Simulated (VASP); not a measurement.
A run of VASP 6.6.1:

Contents of INCAR:

```
PREC     = Accurate       # precision mode
ENCUT    = 520            # plane-wave cutoff, eV
EDIFF    = 1E-6           # SCF threshold, eV
ISMEAR   = 0              # smearing method
SIGMA    = 0.02           # smearing width, eV
LREAL    = False          # projectors in reciprocal space
LASPH    = True           # aspherical terms in the spheres
NELM     = 120            # most SCF steps
ALGO     = Normal         # electronic algorithm
ISIF     = 2              # what is computed and relaxed
LWAVE    = False          # write WAVECAR
LCHARG   = True           # write CHGCAR
LDIPOL   = True         
IDIPOL   = 3            
DIPOL    = 0.5 0.5 0.500
LELF     = True           # ELF
LVHAR    = True         
LVACPOTAV= True         
NBANDS   = 11             # bands
GGA_COMPAT= False        
NELMDL   = -8
```

KPOINTS

```
regular mesh
0
Gamma
  9 9 1
```

POSCAR

```
MgO
1.0
    3.2910000000      0.0000000000      0.0000000000
   -1.6455000000      2.8500896038      0.0000000000
    0.0000000000      0.0000000000     28.0000000000
Mg O
1 1
Direct
    0.3333333333      0.6666666667      0.5000000000
    0.6666666667      0.3333333333      0.5000000000
```

Potentials or basis: VASP PAW LDA potentials, release 64 (Mg, O).

Run with:

```console
$ cat potpaw_LDA.64/Mg/POTCAR potpaw_LDA.64/O/POTCAR > POTCAR
$ mpirun -np 1 vasp_std > vasp.out
```

Hardware: 1 thread of Intel(R) Xeon(R) Platinum 8559C (Emerald Rapids), with other jobs on the host.

Question: How long does it take, and how much memory?

Answer: Run time: 52 s on 1 thread of Intel(R) Xeon(R) Platinum 8559C (Emerald Rapids), on a shared host, peak memory 0.27 GiB. Counts: scf iterations 24, k points 12.
